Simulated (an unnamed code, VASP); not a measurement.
# C: VASP beside the unnamed code

```
C
1.0
     1.23254    0.71717    3.34108
    -1.21233    0.71105    3.33497
     0.00481   -1.40320    3.33273
C
2
Direct
  0.83338 0.83338 0.83338
  0.16662 0.16662 0.16662
```

Change from the starting cell: equal xy, yz and zx engineering shears of +0.5 %, PAW files.

Alike in both runs: task relaxation of the atoms; functional LDA; k mesh 12 × 12 × 12; no spin polarisation.

```csv
,VASP,unnamed code
version,VASP 6.6.1,unnamed code
potentials or method,"VASP PAW LDA potentials, release 64 (C)","PAW with the unnamed code's default frozen-core files, scalar-relativistic"
plane-wave cutoff (eV),520,420
occupations,"gaussian, width 0.01 eV",fixed
valence electrons in the cell,8,8
```

|  | VASP | unnamed code | unnamed code less VASP |
| --- | --- | --- | --- |
| gap on the k mesh at the Fermi level, each at its own relaxed structure (eV) | 0.65 | 0.65 | -0.002 |

LDA's correlation is that of Perdew and Zunger in VASP and of Perdew and Wang (1992) in the unnamed code.

How long it took:

- unnamed code: 9.8 s of wall time on 1 thread of an Intel Xeon 6975P-C (Granite Rapids), started by `dft run input.yaml --threads 1 --pin off --max-ram 3072MiB --backend cpu --events-out ev --progress --plain --runs-dir out`.

Each time is that of a single run on a host shared with other jobs, which can slow it. The unnamed code's time covers its whole relaxation, of 3 steps. The unnamed code was a development build. These times show the scale of the cost.
